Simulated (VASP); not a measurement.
# TaN (P-6m2) in VASP: notebook

Runs on TaN. Level: PBE. Tasks: single point.

Everything below comes from runs of VASP 6.6.1. Logs are shortened: lines on timing, memory, paths and dates and some standing lists are left out, and cuts for length are marked.

### Step 1. The cell of the first run

The structure is hexagonal, space group P-6m2 (No. 187). Conventional cell: a = 3.066 Å, b = 3.066 Å, c = 3.059 Å, α = 90.00°, β = 90.00°, γ = 120.00°. Ta (site symmetry -6m2) has 6 N at 2.34 Å and 8 Ta at 3.06 to 3.07 Å within 3.1 Å. N (site symmetry -6m2) has 6 Ta at 2.34 Å and 8 N at 3.06 to 3.07 Å within 3.1 Å.

### Step 2. Single point, PBE (P replaced by N, lengths x 0.922, strained)

INCAR reads:

```
ALGO     = Normal         # electronic algorithm
EDIFF    = 1E-6           # SCF threshold, eV
ENCUT    = 600            # plane-wave cutoff, eV
GGA      = PE             # functional
GGA_COMPAT= False        
ISIF     = 2              # what is computed and relaxed
ISMEAR   = 0              # smearing method
LASPH    = True           # aspherical terms in the spheres
LCHARG   = False          # write CHGCAR
LREAL    = False          # projectors in reciprocal space
LWAVE    = False          # write WAVECAR
NBANDS   = 15             # bands
NELM     = 120            # most SCF steps
PREC     = Accurate       # precision mode
SIGMA    = 0.1            # smearing width, eV
```

KPOINTS reads:

```
k-points
0
Gamma
  6 6 6
```

POSCAR reads:

```
TaN
1.0
    3.0661663133      0.0000000000      0.0000000000
   -1.5330831567      2.6553779196      0.0000000000
    0.0000000000      0.0000000000      3.0585096797
Ta N
1 1
Direct
    0.6666666700      0.3333333300      0.0000000000
    0.0000000000      0.0000000000      0.5000000000
```

Potentials or basis: VASP PAW PBE potentials, release 64 (Ta_pv, N).

Launch:

```
$ cat potpaw_PBE.64/Ta_pv/POTCAR potpaw_PBE.64/N/POTCAR > POTCAR
$ mpirun -np 1 vasp_std > vasp.out
```

OUTCAR:

```text
EDIFF = 1E-6
   ENCUT = 600
   GGA = PE
   ISIF = 2
   ISMEAR = 0
   LASPH = True
   LREAL = False
   NELM = 120
   PREC = Accurate

 ion  position               nearest neighbor table
   1  0.667  0.333  0.000-   2 2.34   2 2.34   2 2.34   2 2.34   2 2.34   2 2.34
   2  0.000  0.000  0.500-   1 2.34   1 2.34   1 2.34   1 2.34   1 2.34   1 2.34

  LATTYP: Found a hexagonal cell.
 ALAT       =     3.0661663133
 C/A-ratio  =     0.9975028642

  Lattice vectors:

 A1 = (   3.0661663133,   0.0000000000,   0.0000000000)
 A2 = (  -1.5330831567,   2.6553779196,   0.0000000000)
 A3 = (   0.0000000000,   0.0000000000,   3.0585096797)

Analysis of symmetry for initial positions (statically):
=====================================================================
 Subroutine PRICEL returns:
 Original cell was already a primitive cell.

 Routine SETGRP: Setting up the symmetry group for a
 hexagonal supercell.

 Subroutine GETGRP returns: Found 12 space group operations
 (whereof 12 operations were pure point group operations)
 out of a pool of 24 trial point group operations.

The static configuration has the point symmetry D_3h.

Analysis of symmetry for dynamics (positions and initial velocities):
=====================================================================
 Subroutine PRICEL returns:
 Original cell was already a primitive cell.

 Routine SETGRP: Setting up the symmetry group for a
 hexagonal supercell.

 Subroutine GETGRP returns: Found 12 space group operations
 (whereof 12 operations were pure point group operations)
 out of a pool of 24 trial point group operations.

The dynamic configuration has the point symmetry D_3h.

 Subroutine INISYM returns: Found 12 space group operations
 (whereof 12 operations are pure point group operations),
 and found     1 'primitive' translations

----------------------------------------------------------------------------------------

                                     Primitive cell

  volume of cell :      24.9019

  direct lattice vectors                    reciprocal lattice vectors
     3.066166313  0.000000000  0.000000000     0.326140169  0.188297114  0.000000000
    -1.533083157  2.655377920  0.000000000     0.000000000  0.376594229  0.000000000
     0.000000000  0.000000000  3.058509680     0.000000000  0.000000000  0.326956624

  length of vectors
     3.066166313  3.066166313  3.058509680     0.376594229  0.376594229  0.326956624

[... 90 lines left out ...]
   PSTRESS=    0.0 pullay stress
   NELECT =      16.0000    total number of electrons
   NUPDOWN=      -1.0000    fix difference up-down
   EMIN   =  10.00;   EMAX   =-10.00  energy-range for DOS
   EFERMI =   0.00;   METHOD = LEGACY
   ISMEAR =     0;   SIGMA  =   0.10  broadening in eV -4-tet -1-fermi 0-gaus
   EFERMI_NEDOS =   21; number of points for ismear=-14 and -15
   IALGO  =     38    algorithm
   IMIX   =      4    mixing-type and parameters
     AMIX     =   0.40;   BMIX     =  1.00
     AMIX_MAG =   1.60;   BMIX_MAG =  1.00
  volume/ion in A,a.u.               =      12.45        84.02
  Fermi-wavevector in a.u.,A,eV,Ry     =   1.412660  2.669540 27.151883  1.995607
  Thomas-Fermi vector in A             =   2.534385
   LORBIT       =      0    0 simple, 1 ext, 2 COOP (PROOUT), +10 PAW based schemes
   GGA     = PE    functional components
   LHFCALC =     F    Hartree Fock is set to
   AEXX    =    0.0000 exact exchange contribution
   IVDW    =     0    specifies the selected vdW correction
   LEPSILON=     F    determine dielectric tensor
   LRPA    =     F    only Hartree local field effects (RPA)
 non-spin polarized calculation
 Gauss-broadening in eV      SIGMA  =   0.10
  energy-cutoff  :      600.00
  volume of cell :       24.90
 maximum number of plane-waves:       856
   NGX = 13   NGY = 13   NGZ = 13

 number of electron      16.0000002 magnetization

 Free energy of the ion-electron system (eV)
  ---------------------------------------------------
  ext. energy  EPLUGINS =         0.00000000
  ---------------------------------------------------
  free energy    TOTEN  =       -22.09150373 eV

  energy without entropy =      -22.09012762  energy(sigma->0) =      -22.09081568

 E-fermi :   6.9820     XC(G=0): -12.5708

 val. band max:        6.9287161399   @ k =   0.3333   0.3333   0.0000
 cond. band min:       7.0068009062   @ k =   0.0000   0.0000   0.3333
 fundamental gap:      0.0780847663
 Fermi energy:         6.9819896224

 k-point     1 :       0.0000    0.0000    0.0000
  band No.  band energies     occupation
      1     -28.5128      2.00000
      2     -28.2509      2.00000
      3     -28.2509      2.00000
      4      -9.8829      2.00000
      5       2.9584      2.00000
      6       2.9584      2.00000
      7       3.1327      2.00000
      8       3.9974      2.00000
      9       8.0940      0.00000
     10       9.6815      0.00000
     11       9.6815      0.00000
     12       9.9940      0.00000
     13       9.9940      0.00000
     14      18.9887      0.00000
[... 401 lines left out ...]
      2     -28.6609      2.00000
      3     -28.3148      2.00000
      4      -8.1089      2.00000
      5       0.0492      2.00000
      6       1.7730      2.00000
      7       2.3270      2.00000
      8       5.4106      2.00000
      9       9.6078      0.00000
     10       9.6482      0.00000
     11      10.7806      0.00000
     12      12.0056      0.00000
     13      15.4968      0.00000
     14      17.6484      0.00000
     15      19.6321      0.00000

 [... further k-points ...]

------------------------ aborting loop because EDIFF is reached ----------------------------------------

  FORCE on cell =-STRESS in cart. coord.  units (eV):
  Direction    XX          YY          ZZ          XY          YZ          ZX
  --------------------------------------------------------------------------------------
  -------------------------------------------------------------------------------------
  Total       -4.5967186     -4.5967186     -6.3003240      0.0000000      0.0000000      0.0000000
  in kB     -295.7512538   -295.7512538   -405.3606224      0.0000000      0.0000000      0.0000000
  external PRESSURE =    -332.2877100 kB  Pullay stress =       0.0000000 kB

 VOLUME and BASIS-vectors are now :
 -----------------------------------------------------------------------------
  energy-cutoff  :      600.00
  volume of cell :       24.90
      direct lattice vectors                 reciprocal lattice vectors
     3.066166313  0.000000000  0.000000000     0.326140169  0.188297114  0.000000000
    -1.533083157  2.655377920  0.000000000     0.000000000  0.376594229  0.000000000
     0.000000000  0.000000000  3.058509680     0.000000000  0.000000000  0.326956624

 POSITION                                       TOTAL-FORCE (eV/Angst)
 -----------------------------------------------------------------------------------
      1.53308      0.88513      0.00000         0.000000      0.000000      0.000000
      0.00000      0.00000      1.52925        -0.000000     -0.000000      0.000000
 -----------------------------------------------------------------------------------
    total drift:                               -0.000004      0.000002      0.000000

  FREE ENERGIE OF THE ION-ELECTRON SYSTEM (eV)
  ---------------------------------------------------
  free  energy   TOTEN  =       -22.0915037348 eV

  energy  without entropy=      -22.0901276249  energy(sigma->0) =      -22.09081568
```

Wall time 7.5 s (1 thread of Intel Xeon 6975P-C, shared host); peak memory 0.14 GiB.

What came out:

```yaml
Free_energy: -22.0915 eV
Pressure: -33.2 GPa
Band_gap_on_the_k_mesh: zero (band 8 reaches 7.01 eV, above the bottom of band 9 at 6.71 eV)
```

Levels at points of the mesh, in eV from the Fermi level:
```
           k point  band 5  band 6  band 7  band 8  band 9  band 10  band 11  band 12
(0.00, 0.00, 0.00)   -4.02   -4.02   -3.85   -2.98    1.11     2.70     2.70     3.01
(0.50, 0.00, 0.00)   -7.61   -4.80   -3.12   -2.99    2.22     3.15     4.16     4.21
(0.00, 0.00, 0.50)   -8.66   -3.32   -3.32   -0.27   -0.27     1.59     2.80     2.80
(0.50, 0.00, 0.50)   -6.68   -5.78   -4.98   -0.82    3.02     4.21     4.53     5.65
```

Caveat: the k points lie up to 0.39 Å⁻¹ apart; the cell differs from its parent crystal (P replaced by N, lengths x 0.922, strained); spin-orbit coupling is left out, which moves the levels of the heavy elements.

### Step 3. Single point, PBE (P replaced by N, lengths x 0.922, strained)

INCAR reads:

```
ALGO = Normal ; EDIFF = 1E-6
ENCUT = 600 ; GGA = PE
GGA_COMPAT = F ; ISIF = 2
ISMEAR = 0 ; LASPH = T
LCHARG = T ; LELF = T
LREAL = F ; LVHAR = T
LWAVE = F ; NBANDS = 15
NELM = 120 ; PREC = Accurate
SIGMA = 0.1
```

KPOINTS reads:

```
k-points
0
Gamma
  15 15 14
```

POSCAR is that of step 2.

Potentials or basis: VASP PAW PBE potentials, release 64 (Ta_pv, N).

Launch:

```
$ cat potpaw_PBE.64/Ta_pv/POTCAR potpaw_PBE.64/N/POTCAR > POTCAR
$ mpirun -np 1 vasp_std > vasp.out
```

OUTCAR:

```text
EDIFF = 1E-6
   ENCUT = 600
   GGA = PE
   ISIF = 2
   ISMEAR = 0
   LASPH = T
   LREAL = F
   NELM = 120
   PREC = Accurate

 ion  position               nearest neighbor table
   1  0.667  0.333  0.000-   2 2.34   2 2.34   2 2.34   2 2.34   2 2.34   2 2.34
   2  0.000  0.000  0.500-   1 2.34   1 2.34   1 2.34   1 2.34   1 2.34   1 2.34

  LATTYP: Found a hexagonal cell.
 ALAT       =     3.0661663133
 C/A-ratio  =     0.9975028642

  Lattice vectors:

[... 617 lines left out ...]
 [... further k-points ...]

------------------------ aborting loop because EDIFF is reached ----------------------------------------

  FORCE on cell =-STRESS in cart. coord.  units (eV):
  Direction    XX          YY          ZZ          XY          YZ          ZX
  --------------------------------------------------------------------------------------
  -------------------------------------------------------------------------------------
  Total       -4.6070454     -4.6070454     -6.2830548      0.0000000     -0.0000000     -0.0000000
  in kB     -296.4156734   -296.4156734   -404.2495314      0.0000000     -0.0000000     -0.0000000
  external PRESSURE =    -332.3602927 kB  Pullay stress =       0.0000000 kB

 VOLUME and BASIS-vectors are now :
 -----------------------------------------------------------------------------
  energy-cutoff  :      600.00
  volume of cell :       24.90
      direct lattice vectors                 reciprocal lattice vectors
     3.066166313  0.000000000  0.000000000     0.326140169  0.188297114  0.000000000
    -1.533083157  2.655377920  0.000000000     0.000000000  0.376594229  0.000000000
     0.000000000  0.000000000  3.058509680     0.000000000  0.000000000  0.326956624

 POSITION                                       TOTAL-FORCE (eV/Angst)
 -----------------------------------------------------------------------------------
      1.53308      0.88513      0.00000         0.000000      0.000000      0.000000
      0.00000      0.00000      1.52925        -0.000000      0.000000      0.000000
 -----------------------------------------------------------------------------------
    total drift:                               -0.000004      0.000002      0.000000

  FREE ENERGIE OF THE ION-ELECTRON SYSTEM (eV)
  ---------------------------------------------------
  free  energy   TOTEN  =       -22.0906700113 eV

  energy  without entropy=      -22.0903175128  energy(sigma->0) =      -22.09049376
```

Wall time 32 s (1 thread of Intel Xeon 6975P-C, shared host); peak memory 0.22 GiB.

Results:

```
Free energy            : -22.0907 eV
Pressure               : -33.2 GPa
Band gap on the k mesh : zero (band 8 reaches 6.93 eV, above the bottom of band 9 at 6.71 eV)
```

Caveat: the cell differs from its parent crystal (P replaced by N, lengths x 0.922, strained); spin-orbit coupling is left out, which moves the levels of the heavy elements.
